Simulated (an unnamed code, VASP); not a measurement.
One calculation of NaBe3, two programs

```
Na Be
1.0
     0.00000    2.87975    2.87975
     2.87975    0.00000    2.87975
     2.87975    2.87975    0.00000
Na Be
1 3
Direct
  0.00000 0.00000 0.00000
  0.50000 0.50000 0.50000
  0.25000 0.25000 0.25000
  0.75000 0.75000 0.75000
```

Alike in both runs: functional PBE; k mesh 14 × 14 × 14; occupations gaussian, width 0.1 eV; no spin polarisation.

The unnamed code relaxed the structure, and its values are those at the end. VASP's run is a single point on that final structure, the one shown.

|  | VASP | unnamed code |
| --- | --- | --- |
| version | VASP 6.6.1 | unnamed code |
| potentials or method | VASP PAW PBE potentials, release 64 (Na_pv, Be) | scalar-relativistic, plane waves, PAW |
| plane-wave cutoff (eV) | 520 | 420 |
| valence electrons in the cell | 13 | 15 |

|  | VASP | unnamed code | unnamed code less VASP |
| --- | --- | --- | --- |
| gap on the k mesh at the Fermi level (eV) | none | none | - |
| pressure (GPa) | 0.1 | 0.0 | -0.11 |

A gap of «none» marks a metal or a gap that the smearing closes. With one functional, cell and mesh, what is left measures potentials, basis and numerics. VASP's potentials hold 13 valence electrons a cell and the unnamed code's 15, so a difference there can come from the potentials and not from the codes.

How long it took:

- unnamed code: 17 s of wall time on 1 thread of an Arm Neoverse N1, started by `dft run input.yaml --threads 1 --pin off --max-ram 2560MiB --backend cpu --events-out ev --progress --plain --runs-dir out`.

Each run was timed once on a shared host, so it is rough. The unnamed code's time covers its whole relaxation, of 3 steps. The unnamed code was a development build.
